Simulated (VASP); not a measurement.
Wanted: the native input for a VASP 6.6.1 run.

```
Task                   : single point
Functional             : PBE
Potentials or basis    : VASP PAW PBE potentials, release 64 (Si, B, N)
Cutoff                 : 600 eV
k mesh                 : 6 × 6 × 4
Occupations            : gaussian, width 0.1 eV
Spin                   : collinear spin, ferromagnetic start
Starting moments       : [0.0, 0.0, 0.0, 1.0] μB
Dipole correction      : no
Further INCAR settings : ALGO = Normal; EDIFF = 1e-06; NBANDS = 20
```

The structure of Si2BN lies in POSCAR:

```
Si2BN
1.0
    3.9960264400      0.0000000000      0.0000000000
   -1.9980132200      3.4606604100      0.0000000000
    0.0000000000      0.0000000000      4.1424619800
Si B N
2 1 1
Direct
    0.3333333300      0.6666666700      0.0028389300
    0.6666666700      0.3333333300      0.9971610700
    0.0000000000      0.0000000000      0.5000000000
    0.0000000000      0.0000000000      0.0000000000
```

The cell was generated, and may not be a known phase.

One way to write it, as run:

INCAR

```
  ALGO = Normal
  EDIFF = 1E-6
  ENCUT = 600
  GGA = PE
  GGA_COMPAT = F
  ISIF = 2
  ISMEAR = 0
  ISPIN = 2
  LASPH = T
  LCHARG = F
  LORBIT = 11
  LREAL = F
  LWAVE = F
  MAGMOM = 0 0 0 1
  NBANDS = 20
  NELM = 200
  PREC = Accurate
  SIGMA = 0.1
```

KPOINTS

```
k-points
0
Gamma
  6 6 4
```

Potentials or basis: VASP PAW PBE potentials, release 64 (Si, B, N).

Command:

```sh
$ cat potpaw_PBE.64/Si/POTCAR potpaw_PBE.64/B/POTCAR potpaw_PBE.64/N/POTCAR > POTCAR
$ mpirun -np 1 vasp_std > vasp.out
```

It gave:

```yaml
Pressure: -0.1 GPa
Largest_force: 0.053 eV/Å
Band_gap_on_the_k_mesh: zero (filled and empty bands overlap)
Net_moment: 0.00 μB per cell
Valence_electrons_inside_the_program's_atomic_spheres: Si 1.58; B 1.37; N 3.50
```

Caveat: the k points lie up to 0.38 Å⁻¹ apart, too coarse for converged energies and pressures of a metal.

Wall time 65 s on 1 thread of Intel Xeon 8481C, on a shared host, peak memory 0.23 GiB.
